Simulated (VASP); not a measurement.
## Mg2Si: elastic constants with r2SCAN

Crystal: Mg2Si.

```
Mg Si
1.0
     0.00000    3.16927    3.16927
     3.16927    0.00000    3.16927
     3.16927    3.16927    0.00000
Mg Si
2 1
Direct
  0.25000 0.25000 0.25000
  0.75000 0.75000 0.75000
  0.00000 0.00000 0.00000
```

```
Program                   : VASP 6.6.1
Task                      : elastic constants
Functional                : r2SCAN
Potentials or basis       : VASP PAW PBE potentials, release 64 (Mg, Si)
Cutoff                    : 660 eV
k mesh                    : 6 × 6 × 6
Occupations               : gaussian, width 0.01 eV
Spin                      : no spin polarisation
Dipole correction         : no
Ions in elastic constants : relaxed
Further INCAR settings    : ALGO = Normal; EDIFF = 1e-08; IBRION = 6; POTIM = 0.015; NSW = 1; ISIF = 3
```

* Elastic constants C11, C12, C44: 128, 23, 50 GPa
* Voigt bulk modulus: 58 GPa
* Highest phonon frequency at Γ: 283 cm⁻¹

Phonon frequencies in cm⁻¹ (negative: imaginary):
```tsv
q point	frequencies
(0.000, 0.000, 0.000)	0 0 0 264 264 264 283 283 283
```

Elastic tensor in Voigt notation (GPa, in the Cartesian axes of the cell as first typed):
```
128  23  23   0   0   0
 23 128  23   0   0   0
 23  23 128   0   0   0
  0   0   0  50   0   0
  0   0   0   0  50   0
  0   0   0   0   0  50
```

Clamped-ion elastic tensor (GPa):
```
128  23  23   0   0   0
 23 128  23   0   0   0
 23  23 128   0   0   0
  0   0   0  52   0   0
  0   0   0   0  52   0
  0   0   0   0   0  52
```

Run time: 59 min on 1 thread of Oxide Virtual Turin-like Processor (shared host), peak memory 0.29 GiB.

Caveat: the PAW data sets were made with another functional, which shifts forces and pressure a little.
